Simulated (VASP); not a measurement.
# RaF2 (Fm-3m) in VASP: a series of runs

The runs below take RaF2 through single point, with PBE, PBEsol.

Everything below comes from runs of VASP 6.6.1. Logs are shortened: lines on timing, memory, paths and dates and some standing lists are left out, and cuts for length are marked.

## Step 1: The cell of the first run

Symmetry: Fm-3m, No. 225, cubic system. The conventional cell has a = 6.368 Å, b = 6.368 Å, c = 6.368 Å, α = 90.00°, β = 90.00°, γ = 90.00°. Ra (site symmetry m-3m) has 8 F at 2.76 Å within 3.6 Å. F (site symmetry -43m) has 4 Ra at 2.76 Å and 6 F at 3.18 Å within 3.6 Å.

## Step 2: Single point, PBE (21.52 Å³/atom)

File INCAR:

```
PREC     = Accurate       # precision mode
ENCUT    = 520            # plane-wave cutoff, eV
EDIFF    = 1E-7           # SCF threshold, eV
ISMEAR   = -1             # smearing method
SIGMA    = 0.05           # smearing width, eV
LREAL    = False          # projectors in reciprocal space
LASPH    = True           # aspherical terms in the spheres
NELM     = 100            # most SCF steps
ALGO     = Normal         # electronic algorithm
ISIF     = 2              # what is computed and relaxed
LWAVE    = False          # write WAVECAR
LCHARG   = True           # write CHGCAR
GGA      = PE             # functional
LELF     = True           # ELF
LVHAR    = True         
NBANDS   = 19             # bands
```

File KPOINTS:

```
Automatic mesh
0
Gamma
  7 7 7
```

File POSCAR:

```
RaF2
1.0
    0.0000000000      3.1840000000      3.1840000000
    3.1840000000      0.0000000000      3.1840000000
    3.1840000000      3.1840000000      0.0000000000
Ra F
1 2
Direct
    0.0000000000      0.0000000000      0.0000000000
    0.7500000000      0.7500000000      0.7500000000
    0.2500000000      0.2500000000      0.2500000000
```

Potentials or basis: VASP PAW PBE potentials, release 64 (Ra_sv, F).

On the command line:

```
$ cat potpaw_PBE.64/Ra_sv/POTCAR potpaw_PBE.64/F/POTCAR > POTCAR
$ mpirun -np 1 vasp_std > vasp.out
```

OUTCAR:

```text
PREC = Accurate
   ENCUT = 520
   EDIFF = 1E-7
   ISMEAR = -1
   LREAL = False
   LASPH = True
   NELM = 100
   ISIF = 2
   GGA = PE

 ion  position               nearest neighbor table
   1  0.000  0.000  0.000-   2 2.76   2 2.76   2 2.76   3 2.76   3 2.76   3 2.76   3 2.76   2 2.76

   2  0.750  0.750  0.750-   1 2.76   1 2.76   1 2.76   1 2.76
   3  0.250  0.250  0.250-   1 2.76   1 2.76   1 2.76   1 2.76

  LATTYP: Found a face centered cubic cell.
 ALAT       =     6.3680000000

  Lattice vectors:

 A1 = (   0.0000000000,   3.1840000000,   3.1840000000)
 A2 = (   3.1840000000,   0.0000000000,   3.1840000000)
 A3 = (   3.1840000000,   3.1840000000,   0.0000000000)

Analysis of symmetry for initial positions (statically):
=====================================================================
 Subroutine PRICEL returns:
 Original cell was already a primitive cell.

 Routine SETGRP: Setting up the symmetry group for a
 face centered cubic supercell.

 Subroutine GETGRP returns: Found 48 space group operations
 (whereof 48 operations were pure point group operations)
 out of a pool of 48 trial point group operations.

The static configuration has the point symmetry O_h .

Analysis of symmetry for dynamics (positions and initial velocities):
=====================================================================
 Subroutine PRICEL returns:
 Original cell was already a primitive cell.

 Routine SETGRP: Setting up the symmetry group for a
 face centered cubic supercell.

 Subroutine GETGRP returns: Found 48 space group operations
 (whereof 48 operations were pure point group operations)
 out of a pool of 48 trial point group operations.

The dynamic configuration has the point symmetry O_h .

 Subroutine INISYM returns: Found 48 space group operations
 (whereof 48 operations are pure point group operations),
 and found     1 'primitive' translations

----------------------------------------------------------------------------------------

                                     Primitive cell

  volume of cell :      64.5579

  direct lattice vectors                    reciprocal lattice vectors
     0.000000000  3.184000000  3.184000000    -0.157035176  0.157035176  0.157035176
     3.184000000  0.000000000  3.184000000     0.157035176 -0.157035176  0.157035176
     3.184000000  3.184000000  0.000000000     0.157035176  0.157035176 -0.157035176

  length of vectors
     4.502855983  4.502855983  4.502855983     0.271992903  0.271992903  0.271992903

  position of ions in fractional coordinates (direct lattice)
     0.000000000  0.000000000  0.000000000
     0.750000000  0.750000000  0.750000000
     0.250000000  0.250000000  0.250000000

  ion indices of the primitive-cell ions
   primitive index   ion index
                 1           1
                 2           2
                 3           3

----------------------------------------------------------------------------------------

 KPOINTS: Automatic mesh

Automatic generation of k-mesh.
 Grid dimensions read from file:
 generate k-points for:    7    7    7

 Generating k-lattice:

  Cartesian coordinates                     Fractional coordinates (reciprocal lattice)
    -0.022433597  0.022433597  0.022433597     0.142857143  0.000000000  0.000000000
     0.022433597 -0.022433597  0.022433597     0.000000000  0.142857143  0.000000000
     0.022433597  0.022433597 -0.022433597     0.000000000  0.000000000  0.142857143

  Length of vectors
     0.038856129  0.038856129  0.038856129

  Shift w.r.t. Gamma in fractional coordinates (k-lattice)
     0.000000000  0.000000000  0.000000000

 Subroutine IBZKPT returns following result:
 ===========================================

 Found     20 irreducible k-points:

 Following reciprocal coordinates:
            Coordinates               Weight
  0.000000  0.000000  0.000000      1.000000
  0.142857  0.000000  0.000000      8.000000
  0.285714  0.000000  0.000000      8.000000
  0.428571  0.000000  0.000000      8.000000
  0.142857  0.142857  0.000000      6.000000
  0.285714  0.142857  0.000000     24.000000
[... 12 lines left out ...]
 -0.428571  0.428571  0.142857     24.000000
 -0.285714  0.428571  0.142857     24.000000
   k-points           NKPTS =     20   k-points in BZ     NKDIM =     20   number of bands    NBANDS=     19
   number of dos      NEDOS =    301   number of ions     NIONS =      3
   total plane-waves  NPLWV =  46656
   dimension x,y,z NGX =    36 NGY =   36 NGZ =   36
   dimension x,y,z NGXF=    72 NGYF=   72 NGZF=   72
   ions per type =               1   2
   NGX,Y,Z   is equivalent  to a cutoff of  13.29, 13.29, 13.29 a.u.
   NGXF,Y,Z  is equivalent  to a cutoff of  26.58, 26.58, 26.58 a.u.
 SYSTEM =  unknown system
   PREC   = accura    normal or accurate (medium, high low for compatibility)
   ISTART =      0    job   : 0-new  1-cont  2-samecut
   ICHARG =      2    charge: 1-file 2-atom 10-const
   ISPIN  =      1    spin polarized calculation?
   LNONCOLLINEAR =      F non collinear calculations
   LSORBIT =      F    spin-orbit coupling
   LASPH  =      T    aspherical Exc in radial PAW
   ENCUT  =  520.0 eV  38.22 Ry    6.18 a.u.   8.37  8.37  8.37*2*pi/ulx,y,z
   NELM   =    100;   NELMIN=  2; NELMDL= -5     # of ELM steps
   EDIFF  = 0.1E-06   stopping-criterion for ELM
   LREAL  =      F    real-space projection
   EDIFFG = 0.1E-05   stopping-criterion for IOM
   NSW    =      0    number of steps for IOM
   IBRION =     -1    ionic relax: 0-MD 1-quasi-New 2-CG
   NFREE  =      0    steps in history (QN), initial steepest desc. (CG)
   ISIF   =      2    stress and relaxation
   ISYM   =      2    0-nonsym 1-usesym 2-fastsym
   POTIM  = 0.5000    time-step for ionic-motion
   TEBEG  =    0.0;   TEEND  =   0.0 temperature during run
   PSTRESS=    0.0 pullay stress
   NELECT =      24.0000    total number of electrons
   NUPDOWN=      -1.0000    fix difference up-down
   EMIN   =  10.00;   EMAX   =-10.00  energy-range for DOS
   EFERMI =   0.00;   METHOD = LEGACY
   ISMEAR =    -1;   SIGMA  =   0.05  broadening in eV -4-tet -1-fermi 0-gaus
   EFERMI_NEDOS =   21; number of points for ismear=-14 and -15
   IALGO  =     38    algorithm
   IMIX   =      4    mixing-type and parameters
     AMIX     =   0.40;   BMIX     =  1.00
     AMIX_MAG =   1.60;   BMIX_MAG =  1.00
  volume/ion in A,a.u.               =      21.52       145.22
  Fermi-wavevector in a.u.,A,eV,Ry     =   1.177142  2.224476 18.853093  1.385663
  Thomas-Fermi vector in A             =   2.313494
   LORBIT       =      0    0 simple, 1 ext, 2 COOP (PROOUT), +10 PAW based schemes
   GGA     = PE    functional components
   LHFCALC =     F    Hartree Fock is set to
   AEXX    =    0.0000 exact exchange contribution
   IVDW    =     0    specifies the selected vdW correction
   LEPSILON=     F    determine dielectric tensor
   LRPA    =     F    only Hartree local field effects (RPA)
 non-spin polarized calculation
  energy-cutoff  :      520.00
  volume of cell :       64.56
 maximum number of plane-waves:      1807
 NGX is ok and might be reduce to    36
   NGX = 17   NGY = 17   NGZ = 17

 number of electron      24.0000007 magnetization

 Free energy of the ion-electron system (eV)
  ---------------------------------------------------
  ext. energy  EPLUGINS =         0.00000000
  ---------------------------------------------------
  free energy    TOTEN  =       -16.32348973 eV

  energy without entropy =      -16.32348973  energy(sigma->0) =      -16.32348973

 E-fermi :   0.2476     XC(G=0):  -8.7640

 val. band max:       -1.0016748384   @ k =   0.4286   0.2857   0.1429
 cond. band min:       5.0735748410   @ k =   0.0000   0.0000   0.0000
 fundamental gap:      6.0752496794
 Fermi energy:         0.2476113431

 k-point     1 :       0.0000    0.0000    0.0000
  band No.  band energies     occupation
      1     -25.7886      2.00000
      2     -20.0449      2.00000
      3     -19.9854      2.00000
      4      -7.3452      2.00000
      5      -7.3452      2.00000
      6      -7.3452      2.00000
[... 11 lines left out ...]
     18      10.9337      0.00000
     19      11.9791      0.00000

 k-point     2 :       0.1429    0.0000    0.0000
  band No.  band energies     occupation
      1     -25.7690      2.00000
      2     -20.0700      2.00000
      3     -19.9995      2.00000
      4      -7.4160      2.00000
      5      -7.3895      2.00000
      6      -7.3895      2.00000
[... 11 lines left out ...]
     18      10.9703      0.00000
     19      11.5436      0.00000

 k-point     3 :       0.2857    0.0000    0.0000
  band No.  band energies     occupation
      1     -25.7247      2.00000
      2     -20.1252      2.00000
      3     -20.0365      2.00000
      4      -7.5570      2.00000
      5      -7.4842      2.00000
      6      -7.4842      2.00000
[... 11 lines left out ...]
     18      11.1211      0.00000
     19      11.2004      0.00000

 k-point     4 :       0.4286    0.0000    0.0000
  band No.  band energies     occupation
      1     -25.6884      2.00000
      2     -20.1695      2.00000
      3     -20.0675      2.00000
      4      -7.6556      2.00000
      5      -7.5559      2.00000
      6      -7.5559      2.00000
[... 319 lines left out ...]
     18      11.6718      0.00000
     19      12.0050      0.00000

 k-point    19 :      -0.4286    0.4286    0.1429
  band No.  band energies     occupation
      1     -25.6531      2.00000
      2     -20.2009      2.00000
      3     -20.1065      2.00000
      4      -7.8701      2.00000
      5      -7.7485      2.00000
      6      -7.3747      2.00000
[... 11 lines left out ...]
     18      11.6979      0.00000
     19      12.2550      0.00000

 k-point    20 :      -0.2857    0.4286    0.1429
  band No.  band energies     occupation
      1     -25.6500      2.00000
      2     -20.1706      2.00000
      3     -20.1438      2.00000
      4      -7.8760      2.00000
      5      -7.6424      2.00000
      6      -7.5046      2.00000
[... 11 lines left out ...]
     18      11.6009      0.00000
     19      12.4871      0.00000

------------------------ aborting loop because EDIFF is reached ----------------------------------------

  FORCE on cell =-STRESS in cart. coord.  units (eV):
  Direction    XX          YY          ZZ          XY          YZ          ZX
  --------------------------------------------------------------------------------------
  -------------------------------------------------------------------------------------
  Total        0.7215355      0.7215355      0.7215355     -0.0000000      0.0000000      0.0000000
  in kB       17.9068462     17.9068462     17.9068462     -0.0000000      0.0000000      0.0000000
  external PRESSURE =      17.9068462 kB  Pullay stress =       0.0000000 kB

 VOLUME and BASIS-vectors are now :
 -----------------------------------------------------------------------------
  energy-cutoff  :      520.00
  volume of cell :       64.56
      direct lattice vectors                 reciprocal lattice vectors
     0.000000000  3.184000000  3.184000000    -0.157035176  0.157035176  0.157035176
     3.184000000  0.000000000  3.184000000     0.157035176 -0.157035176  0.157035176
     3.184000000  3.184000000  0.000000000     0.157035176  0.157035176 -0.157035176

 POSITION                                       TOTAL-FORCE (eV/Angst)
 -----------------------------------------------------------------------------------
      0.00000      0.00000      0.00000        -0.000000      0.000000     -0.000000
      4.77600      4.77600      4.77600         0.000000      0.000000      0.000000
      1.59200      1.59200      1.59200        -0.000000     -0.000000     -0.000000
 -----------------------------------------------------------------------------------
    total drift:                                0.000000      0.000000      0.000000

  FREE ENERGIE OF THE ION-ELECTRON SYSTEM (eV)
  ---------------------------------------------------
  free  energy   TOTEN  =       -16.3234897262 eV

  energy  without entropy=      -16.3234897262  energy(sigma->0) =      -16.32348973
```

Run time: 36 s. Hardware: 1 thread of Intel Xeon 6975P-C (Granite Rapids), shared host; peak memory 0.21 GiB.

Results:

| Item | Value |
| --- | --- |
| Free energy | -16.3235 eV |
| Pressure | 1.8 GPa |
| Band gap on the k mesh | 6.08 eV (least direct gap 6.22 eV) |

Caveat: spin-orbit coupling is left out, which moves the levels of the heavy elements; an odd mesh through Γ misses points on the zone boundary, where band edges can lie.

## Step 3: Single point, PBE (21.95 Å³/atom)

This run uses another cell than the first one, of 21.95 Å³/atom.

File INCAR:

```
ALGO = Normal
EDIFF = 1E-6
ENCUT = 520
GGA = PE
ISIF = 2
ISMEAR = -1
LASPH = True
LCHARG = False
LREAL = False
LWAVE = False
NBANDS = 19
NELM = 60
PREC = Accurate
SIGMA = 0.05
```

File KPOINTS:

```
k-points
0
Gamma
  7 7 7
```

File POSCAR:

```
RaF2
1.0
    0.0000000000      3.2050867072      3.2050867072
    3.2050867072      0.0000000000      3.2050867072
    3.2050867072      3.2050867072      0.0000000000
Ra F
1 2
Direct
    0.0000000000      0.0000000000      0.0000000000
    0.7500000000      0.7500000000      0.7500000000
    0.2500000000      0.2500000000      0.2500000000
```

Potentials or basis: VASP PAW PBE potentials, release 64 (Ra_sv, F).

On the command line:

```
$ cat potpaw_PBE.64/Ra_sv/POTCAR potpaw_PBE.64/F/POTCAR > POTCAR
$ mpirun -np 1 vasp_std > vasp.out
```

It took 40 s on 1 thread of Intel Xeon 6975P-C (Granite Rapids), shared host; peak memory 0.2 GiB.

Results (log left out):

```yaml
Free_energy: -16.3350 eV
Pressure: 0.7 GPa
Band_gap_on_the_k_mesh: 6.00 eV (least direct gap 6.13 eV)
```

Levels at points of the mesh, in eV from the valence-band top:
```csv
k point,band 9,band 10,band 11,band 12,band 13,band 14,band 15,band 16
"(0.00, 0.00, 0.00)",-1.36,-0.13,-0.13,-0.13,6.00,9.75,9.75,11.78
```

Caveat: spin-orbit coupling is left out, which moves the levels of the heavy elements; an odd mesh through Γ misses points on the zone boundary, where band edges can lie.

## Step 4: Single point, PBEsol (21.09 Å³/atom)

This run uses another cell than the first one, of 21.09 Å³/atom.

File INCAR:

```
PREC = Accurate
ENCUT = 520
EDIFF = 1E-6
ISMEAR = 0
SIGMA = 0.01
LREAL = F
LASPH = T
NELM = 100
ALGO = Fast
ISIF = 2
LWAVE = F
LCHARG = F
GGA = PS
NBANDS = 19
```

File KPOINTS:

```
Automatic mesh
0
Gamma
  7 7 7
```

File POSCAR:

```
RaF2
1.0
    0.0000000000      3.1626302286      3.1626302286
    3.1626302286      0.0000000000      3.1626302286
    3.1626302286      3.1626302286      0.0000000000
Ra F
1 2
Direct
    0.0000000000      0.0000000000      0.0000000000
    0.7500000000      0.7500000000      0.7500000000
    0.2500000000      0.2500000000      0.2500000000
```

On the command line:

```
$ cat potpaw_PBE.64/Ra_sv/POTCAR potpaw_PBE.64/F/POTCAR > POTCAR
$ mpirun -np 1 vasp_std > vasp.out
```

Run time: 41 s. Hardware: 1 thread of Intel Xeon Platinum 8259CL at 2.50GHz (Skylake/Cascade Lake), shared host; peak memory 0.22 GiB.

The run converged. Its results:

```
Free energy            : -16.8597 eV
Pressure               : 0.0 GPa
Band gap on the k mesh : 6.02 eV (least direct gap 6.19 eV)
```

Levels at points of the mesh, in eV from the valence-band top:
| k point | band 10 | band 11 | band 12 | band 13 | band 14 | band 15 |
| --- | --- | --- | --- | --- | --- | --- |
| (0.00, 0.00, 0.00) | -0.17 | -0.17 | -0.17 | 6.02 | 9.80 | 9.80 |

Caveat: the PAW data sets were made with another functional, which shifts forces and pressure a little; spin-orbit coupling is left out, which moves the levels of the heavy elements; an odd mesh through Γ misses points on the zone boundary, where band edges can lie.

## Step 5: Single point, PBEsol (21.52 Å³/atom)

File INCAR:

```
  ALGO = Normal
  EDIFF = 1E-6
  ENCUT = 520
  GGA = PS
  ISIF = 2
  ISMEAR = 0
  LASPH = True
  LCHARG = False
  LREAL = False
  LWAVE = False
  NBANDS = 19
  NELM = 100
  PREC = Accurate
  SIGMA = 0.01
```

File KPOINTS:

```
k-points
0
Gamma
  7 7 7
```

File POSCAR:

```
RaF2
1.0
    0.0000000000      3.1840000000      3.1840000000
    3.1840000000      0.0000000000      3.1840000000
    3.1840000000      3.1840000000      0.0000000000
Ra F
1 2
Direct
    0.0000000000      0.0000000000      0.0000000000
    0.7500000000      0.7500000000      0.7500000000
    0.2500000000      0.2500000000      0.2500000000
```

On the command line:

```
$ cat potpaw_PBE.64/Ra_sv/POTCAR potpaw_PBE.64/F/POTCAR > POTCAR
$ mpirun -np 1 vasp_std > vasp.out
```

It took 31 s on 1 thread of Intel Xeon Platinum 8259CL at 2.50GHz (Skylake/Cascade Lake), shared host; peak memory 0.22 GiB.

Results (log left out):

* Free energy: -16.8576 eV
* Pressure: -1.0 GPa
* Band gap on the k mesh: 5.95 eV (least direct gap 6.10 eV)

Levels at points of the mesh, in eV from the valence-band top:
```csv
k point,band 10,band 11,band 12,band 13,band 14,band 15
"(0.00, 0.00, 0.00)",-0.15,-0.15,-0.15,5.95,9.73,9.73
```

Caveat: the PAW data sets were made with another functional, which shifts forces and pressure a little; spin-orbit coupling is left out, which moves the levels of the heavy elements; an odd mesh through Γ misses points on the zone boundary, where band edges can lie.

## Step 6: The runs side by side

```tsv
level	cell	smearing	gap on the mesh (eV)	pressure (GPa)
PBE	a = 4.503 Å, angles 60.0°, 3 atoms	fermi-dirac 0.05 eV	6.08	1.8
PBE	a = 4.533 Å, angles 60.0°, 3 atoms	fermi-dirac 0.05 eV	6.00	0.7
PBEsol	a = 4.473 Å, angles 60.0°, 3 atoms	gaussian 0.01 eV	6.02	0.0
PBEsol	a = 4.503 Å, angles 60.0°, 3 atoms	gaussian 0.01 eV	5.95	-1.0
```

Alike in all rows: task single point; potentials or basis VASP PAW PBE potentials, release 64 (Ra_sv, F); no spin polarisation; k mesh 7 × 7 × 7; cutoff (eV) 520.

Caveats: spin-orbit coupling is left out, which moves the levels of the heavy elements; an odd mesh through Γ misses points on the zone boundary, where band edges can lie; the PAW data sets were made with another functional, which shifts forces and pressure a little (at least some runs).

Total energies depend on the potentials used, so only differences within one code and one set of settings carry meaning.
